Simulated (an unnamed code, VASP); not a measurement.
La4O: VASP beside the unnamed code

```xyz
5
Lattice="-4.7062 4.7062 1.9140 4.7062 -4.7062 1.9140 4.7062 4.7062 -1.9140" Properties=species:S:1:pos:R:3 pbc="T T T"
La    2.4070    0.0000    1.9140
La    2.2992    4.7062    0.0000
La    0.0000    2.4070    1.9140
La    4.7062    2.2992    0.0000
O     0.0000    0.0000    1.9140
```

Alike in both runs: functional PBE; k mesh 6 × 6 × 6; occupations gaussian, width 0.1 eV; no spin polarisation.

The unnamed code relaxed the structure, and its values are those at the end. VASP's run is a single point on that final structure, the one shown.

```csv
,VASP,unnamed code
version,VASP 6.6.1,unnamed code
potentials or method,"VASP PAW PBE potentials, release 64 (La, O)","scalar-relativistic, plane waves, PAW"
plane-wave cutoff (eV),520,420
valence electrons in the cell,50,50
```

|  | VASP | unnamed code | unnamed code less VASP |
| --- | --- | --- | --- |
| gap on the k mesh at the Fermi level (eV) | none | none | - |
| pressure (GPa) | 0.0 | 0.0 | +0.03 |
| rms of the force components (eV/Å) | 0.002 | 0.004 | +0.0021 |

A gap of «none» marks a metal or a gap that the smearing closes. The functional is the same, so the differences come from potentials, cutoffs and numerics.

Neither program's run includes spin-orbit coupling.

Cost of the runs:

|  | VASP | unnamed code |
| --- | --- | --- |
| wall time | not given | 61 s |
| run on | 1 core | 1 thread |
| processor | Intel Xeon 8259CL | Intel Xeon at 2.5 GHz (Skylake/Cascade Lake) |
| launch command | `mpirun -np 1 vasp_std > vasp.out` | `dft run input.yaml --threads 1 --pin off --max-ram 2560MiB --backend cpu --events-out ev --progress --plain --runs-dir out` |

Each run was timed once on a shared host, so it is rough. The unnamed code's time covers its whole relaxation, of 2 steps. The unnamed code was a development build. These times show the scale of the cost.
